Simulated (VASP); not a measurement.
# SiNi: single point with PBEsol

The system is SiNi.

```
Si Ni
1.0
     4.43601    0.00000    0.00000
     0.00000    4.43601    0.00000
     0.00000    0.00000    4.43601
Si Ni
4 4
Direct
  0.86010 0.86010 0.86010
  0.63990 0.13990 0.36010
  0.36010 0.63990 0.13990
  0.13990 0.36010 0.63990
  0.14700 0.14700 0.14700
  0.35300 0.85300 0.64700
  0.64700 0.35300 0.85300
  0.85300 0.64700 0.35300
```

```
Program                : VASP 6.6.1
Task                   : single point
Functional             : PBEsol
Potentials or basis    : VASP PAW PBE potentials, release 64 (Si, Ni)
Cutoff                 : 520 eV
k mesh                 : 6 × 6 × 6
Occupations            : fermi-dirac, width 0.15 eV
Spin                   : collinear spin, ferromagnetic start
Starting moments       : [0.0, 0.0, 0.0, 0.0, 1.5, 1.5, 1.5, 1.5] μB
Dipole correction      : no
Further INCAR settings : ALGO = Normal; EDIFF = 1e-06; NBANDS = 42
```

| Quantity | Value |
| --- | --- |
| Pressure | 6.2 GPa |
| Largest force | 1.317 eV/Å |
| Band gap on the k mesh | zero (filled and empty bands overlap) |
| Net moment | 0.00 μB per cell |
| Valence electrons inside the program's atomic spheres | Si 1.61; Ni 9.67 |

Forces in eV/Å, atoms in the order of the input:
```
Si  -0.760 -0.760 -0.760
Si   0.760  0.760 -0.760
Si  -0.760  0.760  0.760
Si   0.760 -0.760  0.760
Ni   0.240  0.240  0.240
Ni  -0.240 -0.240  0.240
Ni   0.240 -0.240 -0.240
Ni  -0.240  0.240 -0.240
```

Levels at points of the mesh, in eV from the Fermi level:
Spin up:
```
           k point  band 25  band 26  band 27  band 28  band 29  band 30  band 31  band 32
(0.00, 0.00, 0.00)    -1.76    -1.76    -1.76     1.04     1.04     1.04     1.45     1.45
(0.50, 0.00, 0.00)    -2.10    -2.10    -0.68    -0.68    -0.16    -0.16     3.05     3.05
(0.50, 0.50, 0.00)    -1.60    -1.60    -1.04    -1.04     0.43     0.43     0.93     0.93
(0.50, 0.50, 0.50)    -1.87    -1.87    -1.87    -1.87     4.37     4.37     4.37     4.37
```
Spin down:
```csv
k point,band 24,band 25,band 26,band 27,band 28,band 29,band 30,band 31,band 32,band 33
"(0.00, 0.00, 0.00)",-2.30,-1.76,-1.76,-1.76,1.04,1.04,1.04,1.45,1.45,2.00
"(0.50, 0.00, 0.00)",-2.23,-2.10,-2.10,-0.68,-0.68,-0.16,-0.16,3.05,3.05,3.13
"(0.50, 0.50, 0.00)",-2.50,-1.60,-1.60,-1.04,-1.04,0.43,0.43,0.93,0.93,3.81
"(0.50, 0.50, 0.50)",-2.73,-1.87,-1.87,-1.87,-1.87,4.37,4.37,4.37,4.37,4.73
```

It took 5.1 min on 1 thread of Intel Xeon 8259CL (shared host), peak memory 0.31 GiB.

Caveat: the cell stands under pressure; the moments typed at the start vanished in this run; the PAW data sets were made with another functional, which shifts forces and pressure a little.
